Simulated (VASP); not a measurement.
# SrO (rocksalt type) in VASP: further runs

The runs below take SrO (rocksalt type) through single point, with PBE.

All numbers are computed with VASP 6.6.1; they aren't measurements. Logs are shortened: lines on timing, memory, paths and dates and some standing lists are left out, and cuts for length are marked.

### 1 The cell of the first run

It takes space group Fm-3m (No. 225, cubic). The conventional cell has a = 5.195 Å, b = 5.195 Å, c = 5.195 Å, α = 90.00°, β = 90.00°, γ = 90.00°. Within 3.4 Å of Sr (site symmetry m-3m) lie 6 O at 2.60 Å. Within 3.4 Å of O (site symmetry m-3m) lie 6 Sr at 2.60 Å.

### 2 Single point, PBE

Input file INCAR:

```
SYSTEM = SrO
  PREC = Accurate
  ENCUT = 520
  EDIFF = 1E-6
  ISMEAR = -1
  SIGMA = 0.03
  LREAL = .FALSE.
  LASPH = .TRUE.
  NELM = 60
  ALGO = Normal
  ISIF = 2
  LWAVE = .FALSE.
  LCHARG = .TRUE.
  GGA = PE
  LELF = .TRUE.
  LVHAR = .TRUE.
  NBANDS = 15
```

Input file KPOINTS:

```
regular mesh
0
G
  13 13 13
  0 0 0
```

Input file POSCAR:

```
SrO
1.0
    0.0000000000      2.5974064114      2.5974064114
    2.5974064114      0.0000000000      2.5974064114
    2.5974064114      2.5974064114      0.0000000000
Sr O
1 1
Direct
    0.0000000000      0.0000000000      0.0000000000
    0.5000000000      0.5000000000      0.5000000000
```

Potentials or basis: VASP PAW PBE potentials, release 64 (Sr_sv, O).

On the command line:

```sh
$ cat potpaw_PBE.64/Sr_sv/POTCAR potpaw_PBE.64/O/POTCAR > POTCAR
$ mpirun -np 1 vasp_std > vasp.out
```

OUTCAR:

```text
SYSTEM = SrO
   PREC = Accurate
   ENCUT = 520
   EDIFF = 1E-6
   ISMEAR = -1
   LREAL = .FALSE.
   LASPH = .TRUE.
   NELM = 60
   ISIF = 2
   GGA = PE

 ion  position               nearest neighbor table
   1  0.000  0.000  0.000-   2 2.60   2 2.60   2 2.60   2 2.60   2 2.60   2 2.60
   2  0.500  0.500  0.500-   1 2.60   1 2.60   1 2.60   1 2.60   1 2.60   1 2.60

  LATTYP: Found a face centered cubic cell.
 ALAT       =     5.1948128228

  Lattice vectors:

 A1 = (   0.0000000000,   2.5974064114,   2.5974064114)
 A2 = (   2.5974064114,   0.0000000000,   2.5974064114)
 A3 = (   2.5974064114,   2.5974064114,   0.0000000000)

Analysis of symmetry for initial positions (statically):
=====================================================================
 Subroutine PRICEL returns:
 Original cell was already a primitive cell.

 Routine SETGRP: Setting up the symmetry group for a
 face centered cubic supercell.

 Subroutine GETGRP returns: Found 48 space group operations
 (whereof 48 operations were pure point group operations)
 out of a pool of 48 trial point group operations.

The static configuration has the point symmetry O_h .

Analysis of symmetry for dynamics (positions and initial velocities):
=====================================================================
 Subroutine PRICEL returns:
 Original cell was already a primitive cell.

 Routine SETGRP: Setting up the symmetry group for a
 face centered cubic supercell.

 Subroutine GETGRP returns: Found 48 space group operations
 (whereof 48 operations were pure point group operations)
 out of a pool of 48 trial point group operations.

The dynamic configuration has the point symmetry O_h .

 Subroutine INISYM returns: Found 48 space group operations
 (whereof 48 operations are pure point group operations),
 and found     1 'primitive' translations

----------------------------------------------------------------------------------------

                                     Primitive cell

  volume of cell :      35.0469

  direct lattice vectors                    reciprocal lattice vectors
     0.000000000  2.597406411  2.597406411    -0.192499717  0.192499717  0.192499717
     2.597406411  0.000000000  2.597406411     0.192499717 -0.192499717  0.192499717
     2.597406411  2.597406411  0.000000000     0.192499717  0.192499717 -0.192499717

  length of vectors
     3.673287374  3.673287374  3.673287374     0.333419291  0.333419291  0.333419291

[... 89 lines left out ...]
   TEBEG  =    0.0;   TEEND  =   0.0 temperature during run
   PSTRESS=    0.0 pullay stress
   NELECT =      16.0000    total number of electrons
   NUPDOWN=      -1.0000    fix difference up-down
   EMIN   =  10.00;   EMAX   =-10.00  energy-range for DOS
   EFERMI =   0.00;   METHOD = LEGACY
   ISMEAR =    -1;   SIGMA  =   0.03  broadening in eV -4-tet -1-fermi 0-gaus
   EFERMI_NEDOS =   21; number of points for ismear=-14 and -15
   IALGO  =     38    algorithm
   IMIX   =      4    mixing-type and parameters
     AMIX     =   0.40;   BMIX     =  1.00
     AMIX_MAG =   1.60;   BMIX_MAG =  1.00
  volume/ion in A,a.u.               =      17.52       118.25
  Fermi-wavevector in a.u.,A,eV,Ry     =   1.260564  2.382121 21.619953  1.589022
  Thomas-Fermi vector in A             =   2.394067
   LORBIT       =      0    0 simple, 1 ext, 2 COOP (PROOUT), +10 PAW based schemes
   GGA     = PE    functional components
   LHFCALC =     F    Hartree Fock is set to
   AEXX    =    0.0000 exact exchange contribution
   IVDW    =     0    specifies the selected vdW correction
   LEPSILON=     F    determine dielectric tensor
   LRPA    =     F    only Hartree local field effects (RPA)
 non-spin polarized calculation
  energy-cutoff  :      520.00
  volume of cell :       35.05
 maximum number of plane-waves:       956
   NGX = 13   NGY = 13   NGZ = 13

 number of electron      16.0000000 magnetization

 Free energy of the ion-electron system (eV)
  ---------------------------------------------------
  ext. energy  EPLUGINS =         0.00000000
  ---------------------------------------------------
  free energy    TOTEN  =       -12.05465859 eV

  energy without entropy =      -12.05465859  energy(sigma->0) =      -12.05465859

 E-fermi :   2.2312     XC(G=0):  -9.8825

 val. band max:        1.5210618425   @ k =   0.0000   0.0000   0.0000
 cond. band min:       4.8283647416   @ k =   0.4615   0.4615   0.0000
 fundamental gap:      3.3073028991
 Fermi energy:         2.2312063652

 k-point     1 :       0.0000    0.0000    0.0000
  band No.  band energies     occupation
      1     -30.9772      2.00000
      2     -13.5306      2.00000
      3     -12.6454      2.00000
      4     -12.6454      2.00000
      5     -12.6454      2.00000
      6       1.5211      2.00000
      7       1.5211      2.00000
      8       1.5211      2.00000
      9       5.2886      0.00000
     10       7.6630      0.00000
     11       7.6630      0.00000
     12       7.6630      0.00000
     13       9.7620      0.00000
     14       9.7620      0.00000
[... 401 lines left out ...]
      2     -14.7796      2.00000
      3     -12.8428      2.00000
      4     -12.7856      2.00000
      5     -11.7278      2.00000
      6      -0.1460      2.00000
      7       0.5982      2.00000
      8       0.7291      2.00000
      9       7.2752      0.00000
     10       8.7417      0.00000
     11      10.4700      0.00000
     12      10.4860      0.00000
     13      12.5075      0.00000
     14      12.9376      0.00000
     15      15.5659      0.00000

 [... further k-points ...]

------------------------ aborting loop because EDIFF is reached ----------------------------------------

  FORCE on cell =-STRESS in cart. coord.  units (eV):
  Direction    XX          YY          ZZ          XY          YZ          ZX
  --------------------------------------------------------------------------------------
  -------------------------------------------------------------------------------------
  Total        0.1129462      0.1129462      0.1129462      0.0000000     -0.0000000      0.0000000
  in kB        5.1633630      5.1633630      5.1633630      0.0000000     -0.0000000      0.0000000
  external PRESSURE =       5.1633630 kB  Pullay stress =       0.0000000 kB

 VOLUME and BASIS-vectors are now :
 -----------------------------------------------------------------------------
  energy-cutoff  :      520.00
  volume of cell :       35.05
      direct lattice vectors                 reciprocal lattice vectors
     0.000000000  2.597406411  2.597406411    -0.192499717  0.192499717  0.192499717
     2.597406411  0.000000000  2.597406411     0.192499717 -0.192499717  0.192499717
     2.597406411  2.597406411  0.000000000     0.192499717  0.192499717 -0.192499717

 POSITION                                       TOTAL-FORCE (eV/Angst)
 -----------------------------------------------------------------------------------
      0.00000      0.00000      0.00000        -0.000000     -0.000000      0.000000
      2.59741      2.59741      2.59741         0.000000      0.000000     -0.000000
 -----------------------------------------------------------------------------------
    total drift:                                0.000000      0.000000      0.000000

  FREE ENERGIE OF THE ION-ELECTRON SYSTEM (eV)
  ---------------------------------------------------
  free  energy   TOTEN  =       -12.0546585869 eV

  energy  without entropy=      -12.0546585869  energy(sigma->0) =      -12.05465859
```

It took 19 s on 1 thread of Intel Xeon 6975P-C (Granite Rapids), shared host; peak memory 0.18 GiB.

Results:

```
Free energy            : -12.0547 eV
Pressure               : 0.5 GPa
Band gap on the k mesh : 3.31 eV (least direct gap 3.42 eV)
```

Caveat: an odd mesh through Γ misses points on the zone boundary, where band edges can lie.

### 3 Single point, PBE (atom 2 (O) moved by [0.0, 0.0, 0.08] A)

Input file INCAR:

```
SYSTEM = SrO
PREC = Accurate ; ENCUT = 520
EDIFF = 1E-6 ; ISMEAR = -1
SIGMA = 0.03 ; LREAL = .FALSE.
LASPH = .TRUE. ; NELM = 100
ALGO = Normal ; ISIF = 2
LWAVE = .FALSE. ; LCHARG = .TRUE.
GGA = PE ; LELF = .TRUE.
LVHAR = .TRUE. ; NBANDS = 15
```

KPOINTS is that of step 2.

Changes to POSCAR since step 2:

```diff
@@ -9,2 +9,2 @@
     0.0000000000      0.0000000000      0.0000000000
-    0.5000000000      0.5000000000      0.5000000000
+    0.5153999774      0.5153999774      0.4846000226
```

Potentials or basis: VASP PAW PBE potentials, release 64 (Sr_sv, O).

On the command line:

```sh
$ cat potpaw_PBE.64/Sr_sv/POTCAR potpaw_PBE.64/O/POTCAR > POTCAR
$ mpirun -np 1 vasp_std > vasp.out
```

Wall time 48 s (1 thread of Intel Xeon 6975P-C (Granite Rapids), shared host); peak memory 0.23 GiB.

It converged, with:

```
Free energy            : -12.0484 eV
Pressure               : 0.7 GPa
Largest force          : 0.161 eV/Å
Band gap on the k mesh : 3.32 eV (least direct gap 3.42 eV)
```

Forces in eV/Å, atoms in the order of the input:
```
Sr   0.000  0.000  0.161
O    0.000  0.000 -0.161
```

Stress tensor (GPa, compression positive):
```
0.46 0.00 0.00
0.00 0.46 0.00
0.00 0.00 1.10
```

Levels at points of the mesh, in eV from the valence-band top:
| k point | band 5 | band 6 | band 7 | band 8 | band 9 | band 10 | band 11 | band 12 |
| --- | --- | --- | --- | --- | --- | --- | --- | --- |
| (0.00, 0.00, 0.00) | -14.13 | 0.00 | 0.00 | 0.00 | 3.78 | 6.16 | 6.18 | 6.18 |

Caveat: the cell differs from its parent crystal (atom 2 (O) moved by [0.0, 0.0, 0.08] A); an odd mesh through Γ misses points on the zone boundary, where band edges can lie.
